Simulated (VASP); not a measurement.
# Hf in VASP: single point with PBE+D3(BJ)

Aim: the single point of Hf with PBE+D3(BJ).

Program: VASP 6.6.1. These are calculated values, not measurements. Logs are shortened: lines on timing, memory, paths and dates and some standing lists are left out, and cuts for length are marked.

## 1. The cell of the first run

The cell holds a slab with vacuum, 12 atoms: a = 6.266 Å, b = 6.266 Å, c = 24.787 Å, α = 90.00°, β = 90.00°, γ = 120.00°.

## 2. Single point, PBE+D3(BJ)

INCAR

```
PREC = Accurate ; ENCUT = 400
EDIFF = 1E-6 ; ISMEAR = 1
SIGMA = 0.1 ; LREAL = False
LASPH = True ; NELM = 120
ALGO = Normal ; ISIF = 2
LWAVE = False ; LCHARG = False
LDIPOL = True ; IDIPOL = 3
DIPOL = 0.5 0.5 0.382 ; GGA = PE
IVDW = 12 ; NBANDS = 72
GGA_COMPAT = False ; NELMDL = -8
```

KPOINTS

```
regular mesh
0
Gamma
  6 6 1
```

POSCAR

```
Hf
1.0
    0.0000000000      6.2663076605      0.0000000000
   -5.4267816219     -3.1331538302      0.0000000000
    0.0000000000      0.0000000000     24.7867976068
Hf
12
Direct
    0.3333333333      0.1666666667      0.2824084059
    0.3333333333      0.6666666667      0.2824084059
    0.8333333333      0.1666666667      0.2824084059
    0.8333333333      0.6666666667      0.2824084059
    0.1666666667      0.3333333333      0.3806940782
    0.1730231925      0.8352463247      0.3787373937
    0.6622231321      0.3269768075      0.3787373937
    0.6647536753      0.8377768679      0.3787373937
    0.3264976229      0.1611415021      0.4853937064
    0.3388584979      0.6653561207      0.4853937064
    0.8346438793      0.1735023771      0.4853937064
    0.8333333333      0.6666666667      0.4763821673
```

Potentials or basis: VASP PAW PBE potentials, release 64 (Hf_pv).

The run is started by

```sh
cat potpaw_PBE.64/Hf_pv/POTCAR > POTCAR
mpirun -np 1 vasp_std > vasp.out
```

OUTCAR:

```text
PREC = Accurate
   ENCUT = 400
   EDIFF = 1E-6
   ISMEAR = 1
   LREAL = False
   LASPH = True
   NELM = 120
   ISIF = 2
   GGA = PE
   IVDW = 12
   NELMDL = -8
 IVDW          = 12

 ion  position               nearest neighbor table
   1  0.333  0.167  0.282-   7 2.98   6 2.99   5 3.03   2 3.13   2 3.13   3 3.13   3 3.13   4 3.13
                             4 3.13
   2  0.333  0.667  0.282-   6 2.98   8 2.99   5 3.03   1 3.13   1 3.13   4 3.13   4 3.13   3 3.13
                             3 3.13
   3  0.833  0.167  0.282-   8 2.98   7 2.99   5 3.03   4 3.13   4 3.13   1 3.13   1 3.13   2 3.13
                             2 3.13
   4  0.833  0.667  0.282-   8 3.02   7 3.02   6 3.02   3 3.13   3 3.13   2 3.13   2 3.13   1 3.13
                             1 3.13
   5  0.167  0.333  0.381-   1 3.03   2 3.03   3 3.03   7 3.13   8 3.13   6 3.13   6 3.14   8 3.14
                             7 3.14   9 3.16  10 3.16  11 3.16
   6  0.173  0.835  0.379-   2 2.98   1 2.99   4 3.02  12 3.04   8 3.07   7 3.07   5 3.13   5 3.14
                             9 3.18   8 3.19   7 3.19  10 3.21
   7  0.662  0.327  0.379-   1 2.98   3 2.99   4 3.02  12 3.04   8 3.07   6 3.07   5 3.13   5 3.14
                            11 3.18   8 3.19   6 3.19   9 3.21
   8  0.665  0.838  0.379-   3 2.98   2 2.99   4 3.02  12 3.04   7 3.07   6 3.07   5 3.13   5 3.14
                            10 3.18   7 3.19   6 3.19  11 3.21
   9  0.326  0.161  0.485-  12 3.10  10 3.12  11 3.12  10 3.15  11 3.15   5 3.16  12 3.18   6 3.18
                             7 3.21
  10  0.339  0.665  0.485-  12 3.10   9 3.12  11 3.12   9 3.15  11 3.15   5 3.16  12 3.18   8 3.18
                             6 3.21
  11  0.835  0.174  0.485-  12 3.10   9 3.12  10 3.12   9 3.15  10 3.15   5 3.16  12 3.18   7 3.18
                             8 3.21
  12  0.833  0.667  0.476-   8 3.04   7 3.04   6 3.04  10 3.10   9 3.10  11 3.10  11 3.18   9 3.18
                            10 3.18

  LATTYP: Found a hexagonal cell.
 ALAT       =     6.2663076605
 C/A-ratio  =     3.9555666510

  Lattice vectors:

 A1 = (   0.0000000000,   6.2663076605,   0.0000000000)
 A2 = (  -5.4267816219,  -3.1331538302,   0.0000000000)
 A3 = (   0.0000000000,   0.0000000000,  24.7867976068)

Analysis of symmetry for initial positions (statically):
=====================================================================
 Subroutine PRICEL returns:
 Original cell was already a primitive cell.

 Routine SETGRP: Setting up the symmetry group for a
 hexagonal supercell.

 Subroutine GETGRP returns: Found  3 space group operations
 (whereof  1 operations were pure point group operations)
 out of a pool of 24 trial point group operations.

The static configuration has the point symmetry C_1 .
 The point group associated with its full space group is C_3 .

Analysis of symmetry for dynamics (positions and initial velocities):
=====================================================================
 Subroutine PRICEL returns:
 Original cell was already a primitive cell.

 Routine SETGRP: Setting up the symmetry group for a
 hexagonal supercell.

 Subroutine GETGRP returns: Found  3 space group operations
 (whereof  1 operations were pure point group operations)
 out of a pool of 24 trial point group operations.

The dynamic configuration has the point symmetry C_1 .
 The point group associated with its full space group is C_3 .

 Subroutine INISYM returns: Found  3 space group operations
 (whereof  1 operations are pure point group operations),
 and found     1 'primitive' translations

----------------------------------------------------------------------------------------

                                     Primitive cell

  volume of cell :     842.8969

  direct lattice vectors                    reciprocal lattice vectors
     0.000000000  6.266307660  0.000000000    -0.092135640  0.159583610  0.000000000
    -5.426781622 -3.133153830  0.000000000    -0.184271281  0.000000000  0.000000000
     0.000000000  0.000000000 24.786797607     0.000000000  0.000000000  0.040344058

  length of vectors
     6.266307660  6.266307660 24.786797607     0.184271281  0.184271281  0.040344058

  position of ions in fractional coordinates (direct lattice)
     0.333333333  0.166666667  0.282408406
     0.333333333  0.666666667  0.282408406
     0.833333333  0.166666667  0.282408406
     0.833333333  0.666666667  0.282408406
     0.166666667  0.333333333  0.380694078
     0.173023192  0.835246325  0.378737394
     0.662223132  0.326976808  0.378737394
[... 44 lines left out ...]

 Found      8 irreducible k-points:

 Following reciprocal coordinates:
            Coordinates               Weight
  0.000000  0.000000  0.000000      1.000000
  0.166667  0.000000  0.000000      6.000000
  0.333333  0.000000  0.000000      6.000000
  0.500000  0.000000  0.000000      3.000000
  0.166667  0.166667  0.000000      6.000000
  0.333333  0.166667  0.000000      6.000000
 -0.333333  0.500000  0.000000      6.000000
  0.333333  0.333333  0.000000      2.000000
   k-points           NKPTS =      8   k-points in BZ     NKDIM =      8   number of bands    NBANDS=     72
   number of dos      NEDOS =    301   number of ions     NIONS =     12
   total plane-waves  NPLWV = 285768
   dimension x,y,z NGX =    42 NGY =   42 NGZ =  162
   dimension x,y,z NGXF=    84 NGYF=   84 NGZF=  324
   ions per type =              12
   NGX,Y,Z   is equivalent  to a cutoff of  11.14, 11.14, 10.87 a.u.
   NGXF,Y,Z  is equivalent  to a cutoff of  22.29, 22.29, 21.73 a.u.
 SYSTEM =  unknown system
   PREC   = accura    normal or accurate (medium, high low for compatibility)
   ISTART =      0    job   : 0-new  1-cont  2-samecut
   ICHARG =      2    charge: 1-file 2-atom 10-const
   ISPIN  =      1    spin polarized calculation?
   LNONCOLLINEAR =      F non collinear calculations
   LSORBIT =      F    spin-orbit coupling
   LASPH  =      T    aspherical Exc in radial PAW
   ENCUT  =  400.0 eV  29.40 Ry    5.42 a.u.  10.22 10.22 40.42*2*pi/ulx,y,z
   NELM   =    120;   NELMIN=  2; NELMDL= -8     # of ELM steps
   EDIFF  = 0.1E-05   stopping-criterion for ELM
   LREAL  =      F    real-space projection
   EDIFFG = 0.1E-04   stopping-criterion for IOM
   NSW    =      0    number of steps for IOM
   IBRION =     -1    ionic relax: 0-MD 1-quasi-New 2-CG
   NFREE  =      0    steps in history (QN), initial steepest desc. (CG)
   ISIF   =      2    stress and relaxation
   ISYM   =      2    0-nonsym 1-usesym 2-fastsym
   POTIM  = 0.5000    time-step for ionic-motion
   TEBEG  =    0.0;   TEEND  =   0.0 temperature during run
   PSTRESS=    0.0 pullay stress
   NELECT =     120.0000    total number of electrons
   NUPDOWN=      -1.0000    fix difference up-down
   EMIN   =  10.00;   EMAX   =-10.00  energy-range for DOS
   EFERMI =   0.00;   METHOD = LEGACY
   ISMEAR =     1;   SIGMA  =   0.10  broadening in eV -4-tet -1-fermi 0-gaus
   EFERMI_NEDOS =   21; number of points for ismear=-14 and -15
   IALGO  =     38    algorithm
   IMIX   =      4    mixing-type and parameters
     AMIX     =   0.40;   BMIX     =  1.00
     AMIX_MAG =   1.60;   BMIX_MAG =  1.00
  volume/ion in A,a.u.               =      70.24       474.01
  Fermi-wavevector in a.u.,A,eV,Ry     =   0.854825  1.615385  9.942122  0.730725
  Thomas-Fermi vector in A             =   1.971480
   LORBIT       =      0    0 simple, 1 ext, 2 COOP (PROOUT), +10 PAW based schemes
   GGA     = PE    functional components
   LHFCALC =     F    Hartree Fock is set to
   AEXX    =    0.0000 exact exchange contribution
   IVDW    =    12    specifies the selected vdW correction
   LEPSILON=     F    determine dielectric tensor
   LRPA    =     F    only Hartree local field effects (RPA)
 non-spin polarized calculation
 Methfessel and Paxton  Order N= 1 SIGMA  =   0.10
  energy-cutoff  :      400.00
  volume of cell :      842.90
 maximum number of plane-waves:     15338
 NGX is ok and might be reduce to    42

 dipolmoment           0.000000      0.000000      0.031918 electrons x Angstroem

 number of electron     120.0000003 magnetization

 dipolmoment           0.000000      0.000000     -0.031696 electrons x Angstroem

 Free energy of the ion-electron system (eV)
  ---------------------------------------------------
  ext. energy  EPLUGINS =         0.00000000
  ---------------------------------------------------
  free energy    TOTEN  =      -111.19622525 eV

  energy without entropy =     -111.19032170  energy(sigma->0) =     -111.19425740

 E-fermi :  -1.2713     XC(G=0):  -4.3539

 val. band max:       -1.2720666017   @ k =   0.1667   0.0000   0.0000
 cond. band min:      -1.2474394896   @ k =   0.0000   0.0000   0.0000
 fundamental gap:      0.0246271121
 Fermi energy:        -1.2713253995

 k-point     1 :       0.0000    0.0000    0.0000
  band No.  band energies     occupation
      1     -32.3008      2.00000
      2     -32.2611      2.00000
      3     -32.2611      2.00000
      4     -32.2238      2.00000
      5     -32.2187      2.00000
      6     -32.2187      2.00000
[... 589 lines left out ...]
     71      -0.2240     -0.00000
     72      -0.1074     -0.00000

------------------------ aborting loop because EDIFF is reached ----------------------------------------

 vacuum level on the upper side and lower side of the slab       (xc-potential included)        -0.248        -0.048

 Edisp (eV)   -3.66497

 E8    (eV) :    -2.0488

  FORCE on cell =-STRESS in cart. coord.  units (eV):
  Direction    XX          YY          ZZ          XY          YZ          ZX
  --------------------------------------------------------------------------------------
  -------------------------------------------------------------------------------------
  Total      -5.41155    -5.41155    -2.14991     0.00000     0.00000    -0.00000
  in kB     -10.28627   -10.28627    -4.08655     0.00000     0.00000    -0.00000
  external pressure =       -8.22 kB  Pullay stress =        0.00 kB

 VOLUME and BASIS-vectors are now :
 -----------------------------------------------------------------------------
  energy-cutoff  :      400.00
  volume of cell :      842.90
      direct lattice vectors                 reciprocal lattice vectors
     0.000000000  6.266307660  0.000000000    -0.092135640  0.159583610  0.000000000
    -5.426781622 -3.133153830  0.000000000    -0.184271281  0.000000000  0.000000000
     0.000000000  0.000000000 24.786797607     0.000000000  0.000000000  0.040344058

 POSITION                                       TOTAL-FORCE (eV/Angst)
 -----------------------------------------------------------------------------------
     -0.90446      1.56658      7.00000        -0.031761     -0.071501     -0.147819
     -3.61785     -0.00000      7.00000         0.077802      0.008245     -0.147819
     -0.90446      4.69973      7.00000        -0.046041      0.063256     -0.147819
     -3.61785      3.13315      7.00000         0.000000      0.000000     -0.216404
     -1.80893      0.00000      9.43619         0.000000      0.000000      0.541881
     -4.53270     -1.53274      9.38769         0.132842     -0.202011      0.482367
     -1.77443      3.12523      9.38769        -0.241368     -0.014039      0.482367
     -4.54643      1.54067      9.38769         0.108526      0.216050      0.482367
     -0.87448      1.54105     12.03136        -0.095832      0.169644     -0.553870
     -3.61074      0.03873     12.03136        -0.099000     -0.167815     -0.553870
     -0.94156      4.68653     12.03136         0.194832     -0.001829     -0.553870
     -3.61785      3.13315     11.80799         0.000000      0.000000      0.332488
 -----------------------------------------------------------------------------------
    total drift:                                0.000000      0.000000      0.001196

  FREE ENERGIE OF THE ION-ELECTRON SYSTEM (eV)
  ---------------------------------------------------
  free  energy   TOTEN  =      -114.8611926798 eV

  energy  without entropy=     -114.8552891246  energy(sigma->0) =     -114.85922483

 vacuum level on the upper side and lower side of the slab         2.717         2.908
```

It took 22 min on 1 thread of AMD EPYC 9755, shared host; peak memory 0.63 GiB.

What came out:

| Quantity | Value |
| --- | --- |
| Free energy | -114.8612 eV |
| Largest force | 0.587 eV/Å |
| Band gap on the k mesh | zero (bands 60 and 61 overlap by 0.77 eV) |
| Dispersion energy per atom | -0.305 eV |

Forces in eV/Å, atoms in the order of the input:
```
Hf  -0.032 -0.072 -0.148
Hf   0.078  0.008 -0.148
Hf  -0.046  0.063 -0.148
Hf   0.000  0.000 -0.216
Hf   0.000  0.000  0.542
Hf   0.133 -0.202  0.482
Hf  -0.241 -0.014  0.482
Hf   0.109  0.216  0.482
Hf  -0.096  0.170 -0.554
Hf  -0.099 -0.168 -0.554
Hf   0.195 -0.002 -0.554
Hf   0.000  0.000  0.332
```

Levels at points of the mesh, in eV from the Fermi level:
| k point | band 56 | band 57 | band 58 | band 59 | band 60 | band 61 | band 62 | band 63 | band 64 | band 65 |
| --- | --- | --- | --- | --- | --- | --- | --- | --- | --- | --- |
| (0.00, 0.00, 0.00) | -0.02 | 0.02 | 0.02 | 0.03 | 0.59 | 0.87 | 0.88 | 0.88 | 1.25 | 1.25 |
| (0.50, 0.00, 0.00) | -0.68 | -0.46 | -0.44 | -0.37 | -0.34 | -0.16 | -0.06 | 0.03 | 0.05 | 0.26 |

Caveat: spin-orbit coupling is left out, which moves the levels of the heavy elements.

The gap in the log of VASP goes by the Fermi energy; the results here count the filled bands.